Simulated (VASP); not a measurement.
# LiTlTe2 (P-4m2) in VASP: single point with PBE-based screened hybrid with 5 % exact exchange

Aim: the single point of LiTlTe2 with PBE-based screened hybrid with 5 % exact exchange.

All numbers are computed with VASP 6.6.1; they aren't measurements. Logs are shortened: lines on timing, memory, paths and dates and some standing lists are left out, and cuts for length are marked.

## (1) The cell of the first run

Symmetry: P-4m2, No. 115, tetragonal system. Conventional cell: a = 4.598 Å, b = 4.598 Å, c = 6.473 Å, α = 90.00°, β = 90.00°, γ = 90.00°. Li (site symmetry -4m2) has 4 Te at 2.74 Å within 3.6 Å. Within 3.6 Å of Te (site symmetry 2mm) lie 2 Li at 2.74 Å and 2 Tl at 2.88 Å. Within 3.8 Å of Tl (site symmetry -4m2) lie 4 Te at 2.88 Å.

## (2) Single point, PBE-based screened hybrid with 5 % exact exchange

Input file POSCAR:

```
LiTlTe2
1.0
    4.5980007822      0.0000000000      0.0000000000
    0.0000000000      4.5980007822      0.0000000000
    0.0000000000      0.0000000000      6.4734597936
Li Te Tl
1 2 1
Direct
    0.0000000000      0.0000000000      0.0000000000
    0.0000000000      0.5000000000      0.2309160927
    0.5000000000      0.0000000000      0.7690839073
    0.5000000000      0.5000000000      0.5000000000
```

Input file INCAR.step1:

```
PREC     = Accurate       # precision mode
ENCUT    = 520            # plane-wave cutoff, eV
EDIFF    = 1E-5           # SCF threshold, eV
ISMEAR   = 0              # smearing method
SIGMA    = 0.01           # smearing width, eV
LREAL    = F              # projectors in reciprocal space
LASPH    = T              # aspherical terms in the spheres
NELM     = 100            # most SCF steps
ALGO     = Normal         # electronic algorithm
ISIF     = 2              # what is computed and relaxed
LWAVE    = T              # write WAVECAR
NBANDS   = 22             # bands
GGA      = PE             # functional
```

Input file INCAR.step2:

```
PREC     = Accurate       # precision mode
ENCUT    = 520            # plane-wave cutoff, eV
EDIFF    = 1E-7           # SCF threshold, eV
ISMEAR   = 0              # smearing method
SIGMA    = 0.01           # smearing width, eV
LREAL    = F              # projectors in reciprocal space
LASPH    = T              # aspherical terms in the spheres
NELM     = 100            # most SCF steps
ALGO     = Normal         # electronic algorithm
ISIF     = 2              # what is computed and relaxed
LWAVE    = F              # write WAVECAR
LCHARG   = T              # write CHGCAR
GGA      = PE             # functional
LHFCALC  = T              # exact exchange
AEXX     = 0.05           # exact-exchange fraction
HFSCREEN = 0.2078         # screening, 1/A
PRECFOCK = Normal       
LELF     = T              # ELF
LVHAR    = T            
NBANDS   = 22             # bands
ISTART   = 1
```

Input file KPOINTS:

```
regular mesh
0
Gamma
  4 4 2
```

Potentials or basis: VASP PAW PBE potentials, release 64 (Li_sv, Te, Tl_d).

On the command line:

```console
> cat potpaw_PBE.64/Li_sv/POTCAR potpaw_PBE.64/Te/POTCAR potpaw_PBE.64/Tl_d/POTCAR > POTCAR
> cp INCAR.step1 INCAR
> mpirun -np 1 vasp_std > vasp.out
> cp INCAR.step2 INCAR
> mpirun -np 1 vasp_std > vasp.out
```

OUTCAR:

```text
PREC = Accurate
   ENCUT = 520
   EDIFF = 1E-7
   ISMEAR = 0
   LREAL = F
   LASPH = T
   NELM = 100
   ISIF = 2
   GGA = PE
   LHFCALC = T
   AEXX = 0.05
   HFSCREEN = 0.2078
   PRECFOCK = Normal
   ISTART = 1

 ion  position               nearest neighbor table
   1  0.000  0.000  0.000-   2 2.74   3 2.74   2 2.74   3 2.74
   2  0.000  0.500  0.231-   1 2.74   1 2.74   4 2.88   4 2.88
   3  0.500  0.000  0.769-   1 2.74   1 2.74   4 2.88   4 2.88
   4  0.500  0.500  0.500-   2 2.88   3 2.88   3 2.88   2 2.88

  LATTYP: Found a simple tetragonal cell.
 ALAT       =     4.5980007822
 C/A-ratio  =     1.4078857530

  Lattice vectors:

 A1 = (   4.5980007822,   0.0000000000,   0.0000000000)
 A2 = (   0.0000000000,   4.5980007822,   0.0000000000)
 A3 = (   0.0000000000,   0.0000000000,   6.4734597936)

Analysis of symmetry for initial positions (statically):
=====================================================================
 Subroutine PRICEL returns:
 Original cell was already a primitive cell.

 Routine SETGRP: Setting up the symmetry group for a
 simple tetragonal supercell.

 Subroutine GETGRP returns: Found  8 space group operations
 (whereof  8 operations were pure point group operations)
 out of a pool of 16 trial point group operations.

The static configuration has the point symmetry D_2d.

Analysis of symmetry for dynamics (positions and initial velocities):
=====================================================================
 Subroutine PRICEL returns:
 Original cell was already a primitive cell.

 Routine SETGRP: Setting up the symmetry group for a
 simple tetragonal supercell.

 Subroutine GETGRP returns: Found  8 space group operations
 (whereof  8 operations were pure point group operations)
 out of a pool of 16 trial point group operations.

The dynamic configuration has the point symmetry D_2d.

 Subroutine INISYM returns: Found  8 space group operations
 (whereof  8 operations are pure point group operations),
 and found     1 'primitive' translations

----------------------------------------------------------------------------------------

                                     Primitive cell

  volume of cell :     136.8594

  direct lattice vectors                    reciprocal lattice vectors
     4.598000782  0.000000000  0.000000000     0.217485826  0.000000000  0.000000000
     0.000000000  4.598000782  0.000000000     0.000000000  0.217485826  0.000000000
     0.000000000  0.000000000  6.473459794     0.000000000  0.000000000  0.154476900

  length of vectors
     4.598000782  4.598000782  6.473459794     0.217485826  0.217485826  0.154476900

  position of ions in fractional coordinates (direct lattice)
     0.000000000  0.000000000  0.000000000
     0.000000000  0.500000000  0.230916093
     0.500000000  0.000000000  0.769083907
     0.500000000  0.500000000  0.500000000

  ion indices of the primitive-cell ions
   primitive index   ion index
                 1           1
                 2           2
                 3           3
                 4           4

----------------------------------------------------------------------------------------

 KPOINTS: regular mesh

Automatic generation of k-mesh.
 Grid dimensions read from file:
 generate k-points for:    4    4    2

 Generating k-lattice:

  Cartesian coordinates                     Fractional coordinates (reciprocal lattice)
     0.054371457  0.000000000  0.000000000     0.250000000  0.000000000  0.000000000
     0.000000000  0.054371457  0.000000000     0.000000000  0.250000000  0.000000000
     0.000000000  0.000000000  0.077238450     0.000000000  0.000000000  0.500000000

  Length of vectors
     0.054371457  0.054371457  0.077238450

  Shift w.r.t. Gamma in fractional coordinates (k-lattice)
     0.000000000  0.000000000  0.000000000

 Subroutine IBZKPT returns following result:
 ===========================================

 Found     12 irreducible k-points:

 Following reciprocal coordinates:
            Coordinates               Weight
  0.000000  0.000000  0.000000      1.000000
  0.250000  0.000000  0.000000      4.000000
  0.500000  0.000000  0.000000      2.000000
  0.250000  0.250000  0.000000      4.000000
  0.500000  0.250000  0.000000      4.000000
  0.500000  0.500000  0.000000      1.000000
  0.000000  0.000000  0.500000      1.000000
  0.250000  0.000000  0.500000      4.000000
  0.500000  0.000000  0.500000      2.000000
  0.250000  0.250000  0.500000      4.000000
  0.500000  0.250000  0.500000      4.000000
  0.500000  0.500000  0.500000      1.000000
   k-points           NKPTS =     12   k-points in BZ     NKDIM =     32   number of bands    NBANDS=     22
   number of dos      NEDOS =    301   number of ions     NIONS =      4
   total plane-waves  NPLWV =  62208
   dimension x,y,z NGX =    36 NGY =   36 NGZ =   48
   dimension x,y,z NGXF=    72 NGYF=   72 NGZF=   96
   ions per type =               1   2   1
   NGX,Y,Z   is equivalent  to a cutoff of  13.02, 13.02, 12.33 a.u.
   NGXF,Y,Z  is equivalent  to a cutoff of  26.03, 26.03, 24.65 a.u.
 SYSTEM =  unknown system
   PREC   = accura    normal or accurate (medium, high low for compatibility)
   ISTART =      1    job   : 0-new  1-cont  2-samecut
   ICHARG =      0    charge: 1-file 2-atom 10-const
   ISPIN  =      1    spin polarized calculation?
   LNONCOLLINEAR =      F non collinear calculations
   LSORBIT =      F    spin-orbit coupling
   LASPH  =      T    aspherical Exc in radial PAW
   ENCUT  =  520.0 eV  38.22 Ry    6.18 a.u.   8.55  8.55 12.04*2*pi/ulx,y,z
   NELM   =    100;   NELMIN=  2; NELMDL=  0     # of ELM steps
   EDIFF  = 0.1E-06   stopping-criterion for ELM
   LREAL  =      F    real-space projection
   EDIFFG = 0.1E-05   stopping-criterion for IOM
   NSW    =      0    number of steps for IOM
   IBRION =     -1    ionic relax: 0-MD 1-quasi-New 2-CG
   NFREE  =      0    steps in history (QN), initial steepest desc. (CG)
   ISIF   =      2    stress and relaxation
   ISYM   =      3    0-nonsym 1-usesym 2-fastsym
   POTIM  = 0.5000    time-step for ionic-motion
   TEBEG  =    0.0;   TEEND  =   0.0 temperature during run
   PSTRESS=    0.0 pullay stress
   NELECT =      28.0000    total number of electrons
   NUPDOWN=      -1.0000    fix difference up-down
   EMIN   =  10.00;   EMAX   =-10.00  energy-range for DOS
   EFERMI =   0.00;   METHOD = LEGACY
   ISMEAR =     0;   SIGMA  =   0.01  broadening in eV -4-tet -1-fermi 0-gaus
   EFERMI_NEDOS =   21; number of points for ismear=-14 and -15
   IALGO  =     38    algorithm
   IMIX   =      1    mixing-type and parameters
     AMIX     =   0.40;   BMIX     =  1.00
     AMIX_MAG =   1.60;   BMIX_MAG =  1.00
  volume/ion in A,a.u.               =      34.21       230.89
  Fermi-wavevector in a.u.,A,eV,Ry     =   0.964649  1.822922 12.660871  0.930548
  Thomas-Fermi vector in A             =   2.094298
   LORBIT       =      0    0 simple, 1 ext, 2 COOP (PROOUT), +10 PAW based schemes
   GGA     = PE    functional components
   LHFCALC =     T    Hartree Fock is set to
   PRECFOCK=normal    Normal, Fast or Accurate (Low or Medium for compatibility)
   ENCUT4O =  -1.0   cutoff for four orbital integrals eV
   NKREDX  =     1    reduce k-point grid by
   NKREDY  =     1    reduce k-point grid by
   NKREDZ  =     1    reduce k-point grid by
   AEXX    =    0.0500 exact exchange contribution
   HFSCREEN=    0.2078 screening length (either q_TF or 0.3 A-1)
   HFSCREENC=   0.2078 screening length for correlation (either q_TF or 0.3 A-1)
   ENCUTFOCK=  -1.0 apply spherical cutoff to Coloumb kernel
   IVDW    =     0    specifies the selected vdW correction
   LEPSILON=     F    determine dielectric tensor
   LRPA    =     F    only Hartree local field effects (RPA)
 non-spin polarized calculation
 Gauss-broadening in eV      SIGMA  =   0.01
  energy-cutoff  :      520.00
  volume of cell :      136.86
 maximum number of plane-waves:      3700
 NGX is ok and might be reduce to    36

 number of electron      28.0000006 magnetization

 Free energy of the ion-electron system (eV)
  ---------------------------------------------------
  ext. energy  EPLUGINS =         0.00000000
  ---------------------------------------------------
  free energy    TOTEN  =       -12.57138009 eV

  energy without entropy =      -12.57138009  energy(sigma->0) =      -12.57138009

 E-fermi :   2.7928     XC(G=0):  -7.7599

 val. band max:        2.6901522232   @ k =   0.0000   0.0000   0.0000
 cond. band min:       2.9457841804   @ k =   0.0000   0.0000   0.0000
 fundamental gap:      0.2556319572
 Fermi energy:         2.7927693557

 k-point     1 :       0.0000    0.0000    0.0000
  band No.  band energies     occupation
      1     -43.1517      2.00000
      2      -9.0253      2.00000
      3      -8.7029      2.00000
      4      -8.7029      2.00000
      5      -8.6274      2.00000
      6      -8.5491      2.00000
[... 14 lines left out ...]
     21      10.4320      0.00000
     22      12.0811      0.00000

 k-point     2 :       0.2500    0.0000    0.0000
  band No.  band energies     occupation
      1     -43.1517      2.00000
      2      -9.0293      2.00000
      3      -8.8651      2.00000
      4      -8.7009      2.00000
      5      -8.6134      2.00000
      6      -8.5583      2.00000
[... 14 lines left out ...]
     21      10.5577      0.00000
     22      10.6274      0.00000

 k-point     3 :       0.5000    0.0000    0.0000
  band No.  band energies     occupation
      1     -43.1517      2.00000
      2      -9.0567      2.00000
      3      -8.9087      2.00000
      4      -8.6989      2.00000
      5      -8.6064      2.00000
      6      -8.5675      2.00000
[... 14 lines left out ...]
     21       9.4952      0.00000
     22      10.0879      0.00000
[... 176 lines left out ...]
 k-point    11 :       0.5000    0.2500    0.5000
  band No.  band energies     occupation
      1     -43.1517      2.00000
      2      -9.0530      2.00000
      3      -8.9808      2.00000
      4      -8.6613      2.00000
      5      -8.5948      2.00000
      6      -8.5789      2.00000
[... 14 lines left out ...]
     21       9.9171      0.00000
     22      10.6922      0.00000

 k-point    12 :       0.5000    0.5000    0.5000
  band No.  band energies     occupation
      1     -43.1516      2.00000
      2      -9.0414      2.00000
      3      -9.0414      2.00000
      4      -8.6245      2.00000
      5      -8.5902      2.00000
      6      -8.5894      2.00000
[... 14 lines left out ...]
     21       9.5084      0.00000
     22      10.2974      0.00000

------------------------ aborting loop because EDIFF is reached ----------------------------------------

  FORCE on cell =-STRESS in cart. coord.  units (eV):
  Direction    XX          YY          ZZ          XY          YZ          ZX
  --------------------------------------------------------------------------------------
  -------------------------------------------------------------------------------------
  Total        0.5870914      0.5870914      0.4302539      0.0000000     -0.0000000      0.0000000
  in kB        6.8729280      6.8729280      5.0368718      0.0000000     -0.0000000      0.0000000
  external PRESSURE =       6.2609093 kB  Pullay stress =       0.0000000 kB

 VOLUME and BASIS-vectors are now :
 -----------------------------------------------------------------------------
  energy-cutoff  :      520.00
  volume of cell :      136.86
      direct lattice vectors                 reciprocal lattice vectors
     4.598000782  0.000000000  0.000000000     0.217485826  0.000000000  0.000000000
     0.000000000  4.598000782  0.000000000     0.000000000  0.217485826  0.000000000
     0.000000000  0.000000000  6.473459794     0.000000000  0.000000000  0.154476900

 POSITION                                       TOTAL-FORCE (eV/Angst)
 -----------------------------------------------------------------------------------
      0.00000      0.00000      0.00000         0.000000      0.000000      0.000000
      0.00000      2.29900      1.49483        -0.000000      0.000000     -0.114037
      2.29900      0.00000      4.97863        -0.000000      0.000000      0.114037
      2.29900      2.29900      3.23673        -0.000000      0.000000      0.000000
 -----------------------------------------------------------------------------------
    total drift:                                0.000000      0.000000      0.000002

  FREE ENERGIE OF THE ION-ELECTRON SYSTEM (eV)
  ---------------------------------------------------
  free  energy   TOTEN  =       -12.5713800896 eV

  energy  without entropy=      -12.5713800896  energy(sigma->0) =      -12.57138009
```

It took 32 min on 1 thread of AMD EPYC 7R13 (Zen 3), shared host; peak memory 0.37 GiB.

What came out:

```
Free energy            : -12.5714 eV
Largest force          : 0.114 eV/Å
Band gap on the k mesh : 0.26 eV
```

Forces on the atoms (eV/Å):
```
Li   0.000  0.000  0.000
Te   0.000  0.000 -0.114
Te   0.000  0.000  0.114
Tl   0.000  0.000  0.000
```

Caveat: the k points lie up to 0.49 Å⁻¹ apart; the cutoff is under 1.25 times the usual one of these potentials, so pressure, stress and relaxed cells hold a basis-set (Pulay) error; the PAW data sets were made with another functional, which shifts forces and pressure a little; spin-orbit coupling is left out, which moves the levels of the heavy elements. A k mesh can miss the band edges.
